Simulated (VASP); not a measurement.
# Ni2N (P6/mmm) in VASP: single point with PBE

Aim: the single point of Ni2N with PBE.

All numbers are computed with VASP 6.6.1; they aren't measurements. Logs are shortened: lines on timing, memory, paths and dates and some standing lists are left out, and cuts for length are marked.

## 1. The cell of the first run

The structure is hexagonal, space group P6/mmm (No. 191). Conventional cell: a = 3.085 Å, b = 3.085 Å, c = 3.189 Å, α = 90.00°, β = 90.00°, γ = 120.00°. Within 2.4 Å of Ni (site symmetry -6m2) lie 3 Ni at 1.78 Å and 6 N at 2.39 Å. Within 3.2 Å of N (site symmetry 6/mmm) lie 12 Ni at 2.39 Å and 8 N at 3.08 to 3.19 Å.

The cell was generated, and may not be a known phase.

## 2. Single point, PBE, collinear spin, antiferromagnetic start

INCAR

```
SYSTEM = Ni2N
  PREC = Accurate
  ENCUT = 700
  EDIFF = 1E-6
  ISMEAR = 0
  SIGMA = 0.1
  LREAL = .FALSE.
  LASPH = .TRUE.
  NELM = 200
  ALGO = Normal
  ISIF = 2
  LWAVE = .FALSE.
  LCHARG = .FALSE.
  ISPIN = 2
  MAGMOM = -2 2 0
  LORBIT = 11
  LMAXMIX = 4
  GGA = PE
  NBANDS = 32
  GGA_COMPAT = .FALSE.
```

KPOINTS

```
regular mesh
0
G
  6 6 6
  0 0 0
```

POSCAR

```
Ni2N
1.0
    3.0849482700      0.0000000000      0.0000000000
   -1.5424741400      2.6716435700      0.0000000000
    0.0000000000      0.0000000000      3.1888164700
Ni N
2 1
Direct
    0.3333333300      0.6666666700      0.5000000000
    0.6666666700      0.3333333300      0.5000000000
    0.0000000000      0.0000000000      0.0000000000
```

Potentials or basis: VASP PAW PBE potentials, release 64 (Ni_sv_GW, N).

Launch:

```bash
cat potpaw_PBE.64/Ni_sv_GW/POTCAR potpaw_PBE.64/N/POTCAR > POTCAR
mpirun -np 1 vasp_std > vasp.out
```

OUTCAR:

```text
SYSTEM = Ni2N
   PREC = Accurate
   ENCUT = 700
   EDIFF = 1E-6
   ISMEAR = 0
   LREAL = .FALSE.
   LASPH = .TRUE.
   NELM = 200
   ISIF = 2
   ISPIN = 2
   LORBIT = 11
   GGA = PE

 ion  position               nearest neighbor table
   1  0.333  0.667  0.500-   2 1.78   2 1.78   2 1.78
   2  0.667  0.333  0.500-   1 1.78   1 1.78   1 1.78
   3  0.000  0.000  0.000-

  LATTYP: Found a hexagonal cell.
 ALAT       =     3.0849482700
 C/A-ratio  =     1.0336693490

  Lattice vectors:

 A1 = (   3.0849482700,   0.0000000000,   0.0000000000)
 A2 = (  -1.5424741400,   2.6716435700,   0.0000000000)
 A3 = (   0.0000000000,   0.0000000000,   3.1888164700)

Analysis of symmetry for initial positions (statically):
=====================================================================
 Subroutine PRICEL returns:
 Original cell was already a primitive cell.

 Routine SETGRP: Setting up the symmetry group for a
 hexagonal supercell.

 Subroutine GETGRP returns: Found 24 space group operations
 (whereof 24 operations were pure point group operations)
 out of a pool of 24 trial point group operations.

The static configuration has the point symmetry D_6h.

Analysis of symmetry for dynamics (positions and initial velocities):
=====================================================================
 Subroutine PRICEL returns:
 Original cell was already a primitive cell.

 Routine SETGRP: Setting up the symmetry group for a
 hexagonal supercell.

 Subroutine GETGRP returns: Found 24 space group operations
 (whereof 24 operations were pure point group operations)
 out of a pool of 24 trial point group operations.

The dynamic configuration has the point symmetry D_6h.

Analysis of structural, dynamic, and magnetic symmetry:
=====================================================================
 Subroutine PRICEL returns:
 Original cell was already a primitive cell.

 Routine SETGRP: Setting up the symmetry group for a
 hexagonal supercell.

 Subroutine GETGRP returns: Found 24 space group operations
 (whereof 24 operations were pure point group operations)
 out of a pool of 24 trial point group operations.

The overall configuration has the point symmetry D_6h.

 Subroutine INISYM returns: Found 24 space group operations
 (whereof 24 operations are pure point group operations),
 and found     1 'primitive' translations

----------------------------------------------------------------------------------------

                                     Primitive cell

  volume of cell :      26.2818

  direct lattice vectors                    reciprocal lattice vectors
     3.084948270  0.000000000  0.000000000     0.324154544  0.187150714  0.000000000
    -1.542474140  2.671643570  0.000000000     0.000000000  0.374301427  0.000000000
     0.000000000  0.000000000  3.188816470     0.000000000  0.000000000  0.313595972

  length of vectors
     3.084948270  3.084948271  3.188816470     0.374301427  0.374301427  0.313595972

  position of ions in fractional coordinates (direct lattice)
     0.333333330  0.666666670  0.500000000
     0.666666670  0.333333330  0.500000000
     0.000000000  0.000000000  0.000000000

  ion indices of the primitive-cell ions
   primitive index   ion index
                 1           1
                 2           2
                 3           3

----------------------------------------------------------------------------------------

 KPOINTS: regular mesh

Automatic generation of k-mesh.
 Grid dimensions read from file:
 generate k-points for:    6    6    6

 Generating k-lattice:

  Cartesian coordinates                     Fractional coordinates (reciprocal lattice)
     0.054025757  0.031191786  0.000000000     0.166666667 -0.000000000  0.000000000
     0.000000000  0.062383571  0.000000000     0.000000000  0.166666667  0.000000000
     0.000000000  0.000000000  0.052265995     0.000000000  0.000000000  0.166666667

  Length of vectors
     0.062383571  0.062383571  0.052265995

  Shift w.r.t. Gamma in fractional coordinates (k-lattice)
     0.000000000  0.000000000  0.000000000

 Subroutine IBZKPT returns following result:
 ===========================================

 Found     28 irreducible k-points:

 Following reciprocal coordinates:
            Coordinates               Weight
  0.000000  0.000000  0.000000      1.000000
  0.166667  0.000000  0.000000      6.000000
  0.333333  0.000000  0.000000      6.000000
  0.500000  0.000000  0.000000      3.000000
  0.166667  0.166667  0.000000      6.000000
  0.333333  0.166667  0.000000     12.000000
[... 16 lines left out ...]
  0.166667  0.000000  0.500000      6.000000
  0.333333  0.000000  0.500000      6.000000
 [... further k-points ...]
   k-points           NKPTS =     28   k-points in BZ     NKDIM =     28   number of bands    NBANDS=     32
   number of dos      NEDOS =    301   number of ions     NIONS =      3
   total plane-waves  NPLWV =  21952
   dimension x,y,z NGX =    28 NGY =   28 NGZ =   28
   dimension x,y,z NGXF=    56 NGYF=   56 NGZF=   56
   ions per type =               2   1
   NGX,Y,Z   is equivalent  to a cutoff of  15.09, 15.09, 14.60 a.u.
   NGXF,Y,Z  is equivalent  to a cutoff of  30.18, 30.18, 29.20 a.u.
 SYSTEM =  Ni2N
   PREC   = accura    normal or accurate (medium, high low for compatibility)
   ISTART =      0    job   : 0-new  1-cont  2-samecut
   ICHARG =      2    charge: 1-file 2-atom 10-const
   ISPIN  =      2    spin polarized calculation?
   LNONCOLLINEAR =      F non collinear calculations
   LSORBIT =      F    spin-orbit coupling
   LASPH  =      T    aspherical Exc in radial PAW
   ENCUT  =  700.0 eV  51.45 Ry    7.17 a.u.   6.66  6.66  6.88*2*pi/ulx,y,z
   NELM   =    200;   NELMIN=  2; NELMDL= -5     # of ELM steps
   EDIFF  = 0.1E-05   stopping-criterion for ELM
   LREAL  =      F    real-space projection
[... 7 lines left out ...]
   TEBEG  =    0.0;   TEEND  =   0.0 temperature during run
   PSTRESS=    0.0 pullay stress
   NELECT =      41.0000    total number of electrons
   NUPDOWN=      -1.0000    fix difference up-down
   EMIN   =  10.00;   EMAX   =-10.00  energy-range for DOS
   EFERMI =   0.00;   METHOD = LEGACY
   ISMEAR =     0;   SIGMA  =   0.10  broadening in eV -4-tet -1-fermi 0-gaus
   EFERMI_NEDOS =   21; number of points for ismear=-14 and -15
   IALGO  =     38    algorithm
   IMIX   =      4    mixing-type and parameters
     AMIX     =   0.40;   BMIX     =  1.00
     AMIX_MAG =   1.60;   BMIX_MAG =  1.00
  volume/ion in A,a.u.               =       8.76        59.12
  Fermi-wavevector in a.u.,A,eV,Ry     =   1.898676  3.587977 49.048590  3.604970
  Thomas-Fermi vector in A             =   2.938186
   LORBIT       =     11    0 simple, 1 ext, 2 COOP (PROOUT), +10 PAW based schemes
   GGA     = PE    functional components
   LHFCALC =     F    Hartree Fock is set to
   AEXX    =    0.0000 exact exchange contribution
   IVDW    =     0    specifies the selected vdW correction
   LEPSILON=     F    determine dielectric tensor
   LRPA    =     F    only Hartree local field effects (RPA)
 spin polarized calculation
 Gauss-broadening in eV      SIGMA  =   0.10
  energy-cutoff  :      700.00
  volume of cell :       26.28
 maximum number of plane-waves:      1130
 NGX is ok and might be reduce to    28

 number of electron      41.0000013 magnetization      -0.0000000

 number of electron      41.0000013 magnetization       0.0000000

 Free energy of the ion-electron system (eV)
  ---------------------------------------------------
  ext. energy  EPLUGINS =         0.00000000
  ---------------------------------------------------
  free energy    TOTEN  =       -10.92600302 eV

  energy without entropy =      -10.89768606  energy(sigma->0) =      -10.91184454

 E-fermi :   8.6983     XC(G=0): -13.9271

 val. band max:        8.6971101250   @ k =   0.3333   0.1667   0.1667
 cond. band min:       8.7059725133   @ k =   0.3333   0.1667   0.3333
 fundamental gap:      0.0088623883
 Fermi energy:         8.6983251020

 spin component 1

 k-point     1 :       0.0000    0.0000    0.0000
  band No.  band energies     occupation
      1     -95.8910      1.00000
      2     -95.0688      1.00000
      3     -57.1451      1.00000
      4     -57.1451      1.00000
      5     -55.5713      1.00000
      6     -55.4265      1.00000
[... 24 lines left out ...]
     31      32.1737      0.00000
     32      32.1737      0.00000
[... 774 lines left out ...]
      2     -95.2466      1.00000
      3     -57.2648      1.00000
      4     -56.8665      1.00000
      5     -55.7066      1.00000
      6     -55.4716      1.00000
[... 24 lines left out ...]
     31      34.6164      0.00000
     32      35.5636      0.00000

 [... further k-points ...]

 spin component 2

 k-point     1 :       0.0000    0.0000    0.0000
  band No.  band energies     occupation
      1     -95.8910      1.00000
      2     -95.0688      1.00000
      3     -57.1451      1.00000
      4     -57.1451      1.00000
      5     -55.5713      1.00000
      6     -55.4265      1.00000
[... 24 lines left out ...]
     31      32.1737      0.00000
     32      32.1737      0.00000
[... 774 lines left out ...]
      2     -95.2466      1.00000
      3     -57.2648      1.00000
      4     -56.8665      1.00000
      5     -55.7066      1.00000
      6     -55.4716      1.00000
[... 24 lines left out ...]
     31      34.6158      0.00000
     32      35.5087      0.00000

 [... further k-points ...]
[... 5 lines left out ...]
  --------------------------------------------------------------------------------------
  -------------------------------------------------------------------------------------
  Total       29.4961887     29.4961886     -3.6381850     -0.0000001      0.0000000     -0.0000000
  in kB     1798.1278062   1798.1278046   -221.7887122     -0.0000034      0.0000000     -0.0000000
  external PRESSURE =    1124.8222995 kB  Pullay stress =       0.0000000 kB

 VOLUME and BASIS-vectors are now :
 -----------------------------------------------------------------------------
  energy-cutoff  :      700.00
  volume of cell :       26.28
      direct lattice vectors                 reciprocal lattice vectors
     3.084948270  0.000000000  0.000000000     0.324154544  0.187150714  0.000000000
    -1.542474140  2.671643570  0.000000000     0.000000000  0.374301427  0.000000000
     0.000000000  0.000000000  3.188816470     0.000000000  0.000000000  0.313595972

 POSITION                                       TOTAL-FORCE (eV/Angst)
 -----------------------------------------------------------------------------------
     -0.00000      1.78110      1.59441         0.000000      0.000000      0.000000
      1.54247      0.89055      1.59441        -0.000000      0.000000     -0.000000
      0.00000      0.00000      0.00000         0.000000      0.000000      0.000000
 -----------------------------------------------------------------------------------
    total drift:                                0.000000      0.000000      0.000000

  FREE ENERGIE OF THE ION-ELECTRON SYSTEM (eV)
  ---------------------------------------------------
  free  energy   TOTEN  =       -10.9260030185 eV

  energy  without entropy=      -10.8976860591  energy(sigma->0) =      -10.91184454

 total charge

# of ion       s       p       d       f       tot
--------------------------------------------------
    1        2.317   6.447   8.084   0.042  16.889
    2        2.317   6.447   8.084   0.042  16.889
    3        1.326   2.113   0.000   0.000   3.438
--------------------------------------------------
tot          5.960  15.006  16.167   0.083  37.216

 magnetization (x)

# of ion       s       p       d       f       tot
--------------------------------------------------
    1        0.000   0.000  -0.000   0.000  -0.000
    2       -0.000  -0.000   0.000  -0.000   0.000
    3        0.000   0.000   0.000   0.000   0.000
--------------------------------------------------
tot          0.000   0.000   0.000   0.000   0.000
```

Wall time 78 s (1 thread of AMD EPYC 7R13 (Zen 3), shared host); peak memory 0.19 GiB.

Results:

| Item | Value |
| --- | --- |
| Free energy | -10.9260 eV |
| Pressure | 112.5 GPa |
| Net moment | 0.00 μB per cell |
| Valence electrons inside the program's atomic spheres | Ni 16.89; N 3.44 |

Stress tensor (GPa, compression positive):
```
179.81   0.00   0.00
  0.00 179.81   0.00
  0.00   0.00 -22.18
```

Levels at points of the mesh, in eV from the Fermi level:
Spin up:
| k point | band 17 | band 18 | band 19 | band 20 | band 21 | band 22 | band 23 | band 24 |
| --- | --- | --- | --- | --- | --- | --- | --- | --- |
| (0.00, 0.00, 0.00) | -2.98 | -0.80 | -0.80 | -0.64 | -0.13 | 0.26 | 0.26 | 10.87 |
| (0.50, 0.00, 0.00) | -2.04 | -1.79 | -0.19 | -0.11 | 0.47 | 0.71 | 2.59 | 7.10 |
| (0.00, 0.00, 0.50) | -3.46 | -2.41 | -2.41 | -0.15 | 1.19 | 1.19 | 5.13 | 5.54 |
| (0.50, 0.00, 0.50) | -0.94 | -0.78 | -0.43 | -0.18 | -0.17 | 0.36 | 2.88 | 7.71 |
Spin down:
```tsv
k point	band 17	band 18	band 19	band 20	band 21	band 22	band 23	band 24
(0.00, 0.00, 0.00)	-2.98	-0.80	-0.80	-0.64	-0.13	0.26	0.26	10.87
(0.50, 0.00, 0.00)	-2.04	-1.79	-0.19	-0.11	0.47	0.71	2.59	7.10
(0.00, 0.00, 0.50)	-3.46	-2.41	-2.41	-0.15	1.19	1.19	5.13	5.54
(0.50, 0.00, 0.50)	-0.94	-0.78	-0.43	-0.18	-0.17	0.36	2.88	7.71
```

Caveat: the k points lie up to 0.39 Å⁻¹ apart; the moments typed at the start vanished in this run. With open d or f shells a metallic result of PBE can be an artefact of self-interaction; +U or a hybrid may open a gap.
